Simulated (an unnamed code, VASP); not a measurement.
# One calculation of SiS4, two programs

```
CELL_PARAMETERS angstrom
-4.22877 4.22877 3.77043
4.22877 -4.22877 3.77043
4.22877 4.22877 -3.77043
ATOMIC_POSITIONS crystal
Si 0.00000 0.00000 0.00000
Si 0.75000 0.25000 0.50000
S 0.23200 0.92100 0.31100
S 0.67100 0.86000 0.18900
S 0.61000 0.92100 0.68900
S 0.67100 0.48200 0.81100
S 0.51800 0.32900 0.18900
S 0.07900 0.76800 0.68900
S 0.14000 0.32900 0.81100
S 0.07900 0.39000 0.31100
```

Alike in both runs: task relaxation of cell and atoms; functional PBE; k mesh 4 × 4 × 4; occupations gaussian, width 0.1 eV; no spin polarisation.

|  | VASP | unnamed code |
| --- | --- | --- |
| version | VASP 6.6.1 | unnamed code |
| potentials or method | VASP PAW PBE potentials, release 64 (Si, S), cutoff 600 eV | scalar-relativistic, plane waves, PAW |
| valence electrons in the cell | 56 | 56 |

```csv
,VASP,unnamed code,unnamed code less VASP
"gap on the k mesh at the Fermi level, each at its own relaxed structure (eV)",none,none,-
relaxed volume (Å³/atom),21.40,20.20,-1.200
relaxed length of the cell vector where the two differ most in proportion (Å),6.923,6.403,-0.5194
```

A gap of «none» marks a metal or a gap that the smearing closes. One of these differences is far larger than is usual between the two programs; its cause wasn't traced.

Noted on VASP's run: the volume moved by over 15 %.
